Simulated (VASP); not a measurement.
A run of VASP 6.6.1 is set up as follows.

INCAR

```
  PREC = Accurate
  ENCUT = 520
  EDIFF = 1E-6
  ISMEAR = -1
  SIGMA = 0.1
  LREAL = False
  LASPH = True
  NELM = 150
  ALGO = Normal
  ISIF = 2
  LWAVE = False
  LCHARG = False
  ISPIN = 2
  MAGMOM = 3.4 3.4 0 0
  LORBIT = 11
  LMAXMIX = 4
  GGA = PS
  NBANDS = 30
```

KPOINTS

```
regular mesh
0
Gamma
  9 9 5
```

File POSCAR:

```
MnSb
1.0
    4.1500000000      0.0000000000      0.0000000000
   -2.0750000000      3.5940054257      0.0000000000
    0.0000000000      0.0000000000      5.7800000000
Mn Sb
2 2
Direct
    0.0000000000      0.0000000000      0.0000000000
    0.0000000000      0.0000000000      0.5000000000
    0.3333333333      0.6666666667      0.2500000000
    0.6666666667      0.3333333333      0.7500000000
```

Potentials or basis: VASP PAW PBE potentials, release 64 (Mn_pv, Sb).

Command:

```bash
$ cat potpaw_PBE.64/Mn_pv/POTCAR potpaw_PBE.64/Sb/POTCAR > POTCAR
$ mpirun -np 1 vasp_std > vasp.out
```

Task: What does it give for the net moment?

Result: 6.70 μB per cell.

Task: What does it give for the pressure?

Result: -7.0 GPa.

Task: Estimate the site moments.

Result: Mn +3.38; Sb -0.12 μB.

Stress tensor (GPa, compression positive):
```
-6.58  0.00  0.00
 0.00 -6.58  0.00
 0.00  0.00 -7.78
```

Caveat: the cell stands under tension; the PAW data sets were made with another functional, which shifts forces and pressure a little.

The PBEsol single point behind this (4 atoms in its input) took 2.1 min of wall time on one MPI rank of Intel Xeon Platinum 8375C (Ice Lake). The host was shared with other jobs, which can slow a run.
